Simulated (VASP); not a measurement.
Crystal: ScSb3S.

```xyz
5
Lattice="3.4596 1.9974 2.8247 -3.4596 1.9974 2.8247 0.0000 -3.9948 2.8247" Properties=species:S:1:pos:R:3 pbc="T T T"
Sc    0.0000    0.0000    0.2703
Sb   -1.2437    2.7654    4.0592
Sb   -1.7730   -2.4598    4.0592
Sb    3.0168   -0.3056    4.0592
S     0.0000    0.0000    4.2371
```

The cell was generated, and may not be a known phase.

| Quantity | Value |
| --- | --- |
| Program | VASP 6.6.1 |
| Task | relaxation of cell and atoms |
| Functional | PBE |
| Potentials or basis | VASP PAW PBE potentials, release 64 (Sc_sv, Sb, S) |
| Cutoff | 600 eV |
| k mesh | 4 × 4 × 4 |
| Occupations | gaussian, width 0.1 eV |
| Spin | no spin polarisation |

At the start: pressure 19.4 GPa; volume 23.42 Å³/atom.

Where does the relaxation end?

Over 35 steps the energy falls by 701.0 meV/atom and the volume is 30.44 Å³/atom (+30.0 %); space group R3 (No. 146, to 0.1 Å) before and after.

The path:
```tsv
step	energy change (eV)	largest force (eV/Å)	pressure (GPa)	volume (Å³)
1	0.0000	1.3123	19.40	117.12
2	-1.4467	0.9449	-4.75	172.06
3	-1.7622	1.0808	-0.46	151.31
4	-1.9239	0.9198	-0.42	151.30
5	-2.1596	1.6122	0.53	151.29
6	-2.2529	1.4371	0.29	151.72
7	-2.5050	1.1407	-0.38	152.99
8	-2.8755	0.9502	-1.47	155.43
9	-2.8632	0.7384	-2.90	159.89
10	-3.0009	0.8175	-2.33	157.69
11	-3.1374	0.7466	-0.47	150.45
12	-3.1537	0.6846	0.62	147.12
13	-3.2212	0.5070	0.28	147.67
14	-3.2936	0.3641	-0.12	148.83
15	-3.3005	0.3961	-0.16	149.25
16	-3.3385	0.3066	0.00	148.46
17	-3.3755	0.2305	0.51	146.78
18	-3.4056	0.2066	-0.32	149.47
19	-3.4151	0.2197	-1.01	151.86
20	-3.4304	0.2192	-0.81	151.45
21	-3.4573	0.2912	-0.24	150.24
22	-3.4426	0.4543	0.98	147.76
23	-3.4622	0.3413	0.19	149.39
24	-3.4740	0.2046	0.17	149.69
25	-3.4855	0.1557	0.21	150.43
26	-3.4912	0.1284	-0.11	151.62
27	-3.4942	0.0935	-0.53	153.29
28	-3.4983	0.0644	-0.37	152.94
29	-3.5026	0.0448	-0.09	152.32
30	-3.4981	0.1664	0.55	151.06
31	-3.5031	0.0651	0.06	152.01
32	-3.5042	0.0501	0.03	152.06
33	-3.5049	0.0447	0.00	152.17
34	-3.5049	0.0462	0.01	152.14
35	-3.5052	0.0386	-0.01	152.20
```

Final structure:
```
CELL_PARAMETERS angstrom
3.69650 2.13417 3.21539
-3.69650 2.13418 3.21539
0.00000 -4.26835 3.21539
ATOMIC_POSITIONS crystal
Sc 0.00410 0.00410 0.00410
Sb 0.51025 0.80868 0.12524
Sb 0.12524 0.51025 0.80868
Sb 0.80868 0.12524 0.51025
S 0.52062 0.52062 0.52062
```

Caveat: the volume moved by over 15 % at a fixed basis, so the end points are rough.

Timing: the PBE cell relaxation behind this (5 atoms in its input) took 19 min on one MPI rank of Intel Xeon Platinum 8259CL (Skylake/Cascade Lake). The command was `mpirun -np 1 vasp_std > vasp.out`. The host was shared, so the time is rough.
